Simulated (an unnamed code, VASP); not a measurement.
ZnCd3Te4: VASP beside the unnamed code

```
Zn Cd Te
1.0
     4.30028    0.00000    0.00000
     0.00000    4.30028    0.00000
     0.00000    0.00000   12.16303
Zn Cd Te
1 3 4
Cartesian
  2.1501 2.1501 6.0815
  0.0000 0.0000 9.1223
  2.1501 2.1501 0.0000
  0.0000 0.0000 3.0408
  2.1501 0.0000 10.6427
  0.0000 2.1501 1.5204
  2.1501 0.0000 4.5611
  0.0000 2.1501 7.6019
```

Alike in both runs: task relaxation of cell and atoms; functional PBE; k mesh 4 × 4 × 2; occupations gaussian, width 0.1 eV; no spin polarisation.

|  | VASP | unnamed code |
| --- | --- | --- |
| version | VASP 6.6.1 | unnamed code |
| potentials or method | VASP PAW PBE potentials, release 64 (Zn, Cd, Te) | scalar-relativistic, plane waves, PAW |
| plane-wave cutoff (eV) | 500 | 420 |
| valence electrons in the cell | 72 | 136 |

```tsv
	VASP	unnamed code	unnamed code less VASP
gap on the k mesh at the Fermi level, each at its own relaxed structure (eV)	0.64	0.65	+0.007
relaxed volume (Å³/atom)	34.50	34.42	-0.088
relaxed length of the cell vector where the two differ most in proportion (Å)	4.613	4.604	-0.0089
```

VASP's potentials hold 72 valence electrons a cell and the unnamed code's 136, so a difference there can come from the potentials and not from the codes.

Spin-orbit coupling is off throughout. Noted on VASP's run: the volume moved by over 15 %.

How long it took:

|  | VASP | unnamed code |
| --- | --- | --- |
| wall time | not given | 194 s |
| run on | 1 core | 1 thread |
| processor | virtual AMD Turin | Intel Xeon at 2.5 GHz (Skylake/Cascade Lake) |
| launch command | `mpirun -np 1 vasp_std > vasp.out` | `dft run input.yaml --threads 1 --pin off --max-ram 2560MiB --backend cpu --events-out ev --progress --plain --runs-dir out` |

Each run was timed once on a host shared with other jobs, which can slow it. The unnamed code's time covers its whole relaxation, of 5 steps. The unnamed code was a development build. These times show the scale of the cost.
